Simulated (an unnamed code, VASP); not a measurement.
## YCdC4N4: VASP beside the unnamed code

```xyz
10
Lattice="6.2048 0.0000 0.0000 0.0000 6.2048 0.0000 0.0000 0.0000 6.2048" Properties=species:S:1:pos:R:3 pbc="T T T"
Y     0.0000    0.0000    0.0000
Cd    3.1024    3.1024    3.1024
C     1.2159    1.2159    1.2159
C     1.2159    4.9889    4.9889
C     4.9889    1.2159    4.9889
C     4.9889    4.9889    1.2159
N     1.8914    1.8914    1.8914
N     1.8914    4.3134    4.3134
N     4.3134    1.8914    4.3134
N     4.3134    4.3134    1.8914
```

Alike in both runs: task single point; functional PBE; k mesh 4 × 4 × 4; occupations gaussian, width 0.1 eV; collinear spin.

|  | VASP | unnamed code |
| --- | --- | --- |
| version | VASP 6.6.1 | unnamed code |
| potentials or method | VASP PAW PBE potentials, release 64 (Y_sv, Cd, C, N) | scalar-relativistic, plane waves, PAW |
| plane-wave cutoff (eV) | 520 | 420 |
| valence electrons in the cell | 59 | 67 |

|  | VASP | unnamed code | unnamed code less VASP |
| --- | --- | --- | --- |
| gap on the k mesh at the Fermi level (eV) | none | none | - |
| pressure (GPa) | 11.1 | 10.7 | -0.42 |
| rms of the force components (eV/Å) | 1.141 | 1.295 | +0.1532 |
| net moment per atom (μB) | 0.10 | 0.10 | 0.000 |
| size of the moment on the site where the two differ most (μB) | 0.34 | 0.11 | -0.230 |

Site moments also hang on the region over which each program counts them. Atom by atom the forces differ by 0.179 eV/Å (rms over components). A gap of «none» marks a metal or a gap that the smearing closes. VASP's potentials hold 59 valence electrons a cell and the unnamed code's 67, so a difference there can come from the potentials and not from the codes.

Noted on VASP's run: the standard files for N, O and F lose accuracy on very short bonds.

Run times:

|  | VASP | unnamed code |
| --- | --- | --- |
| wall time | not given | 31 s |
| run on | 1 core | 1 thread |
| processor | Intel Xeon 8259CL | Arm Neoverse V2 |
| launch command | `mpirun -np 1 vasp_std > vasp.out` | `dft run input.yaml --threads 1 --pin off --max-ram 2560MiB --backend cpu --events-out ev --progress --plain --runs-dir out` |

Each run was timed once on a shared host, so it is rough. A time includes anything else that the run computed. The unnamed code was a development build.
